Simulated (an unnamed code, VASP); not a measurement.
## BaTe in VASP and in the unnamed code

Contents of INCAR:

```
ALGO = Normal
EDIFF = 1E-6
ENCUT = 520
GGA = PE
ISIF = 2
ISMEAR = -1
LASPH = T
LCHARG = F
LREAL = F
LWAVE = F
NBANDS = 15
NELM = 100
PREC = Accurate
SIGMA = 0.05
```

File KPOINTS:

```
k-points
0
Gamma
  5 5 5
```

The input POSCAR:

```
BaTe
1.0
    0.0000000000      3.4100000000      3.4100000000
    3.4100000000      0.0000000000      3.4100000000
    3.4100000000      3.4100000000      0.0000000000
Ba Te
1 1
Direct
    0.0000000000      0.0000000000      0.0000000000
    0.5000000000      0.5000000000      0.5000000000
```

Input for the unnamed code:

```yaml
crystal:
  lattice:
    - [0.0, 3.41, 3.41]
    - [3.41, 0.0, 3.41]
    - [3.41, 3.41, 0.0]
  atoms:
    - { symbol: Ba, position: [0.0, 0.0, 0.0] }
    - { symbol: Te, position: [0.5, 0.5, 0.5] }
kpoints:
  mp_grid: { grid: [5, 5, 5] }
scf:
  occupations: { method: fermi_dirac, width: 0.05 }
hamiltonian:
  xc: pbe
  pseudopotentials: { kind: all_electron, lapw: { basis_error: 0.00025 } }
output:
  forces: true
  stress: true
  eigenvalues: true
```

Alike in both runs: task single point; functional PBE; k mesh 5 × 5 × 5; occupations fermi-dirac, width 0.05 eV; no spin polarisation.

```csv
,VASP,unnamed code
version,VASP 6.6.1,unnamed code
potentials or method,"VASP PAW PBE potentials, release 64 (Ba_sv, Te), cutoff 520 eV","all-electron LAPW, scalar-relativistic"
```

VASP gave:

```
pressure (GPa) : 4.3
```

**Question.** Which values does the unnamed code return?

**Answer.** Pressure (GPa): 3.8.

The unnamed code ran all-electron here, and VASP with PAW potentials.

Neither program's run includes spin-orbit coupling.
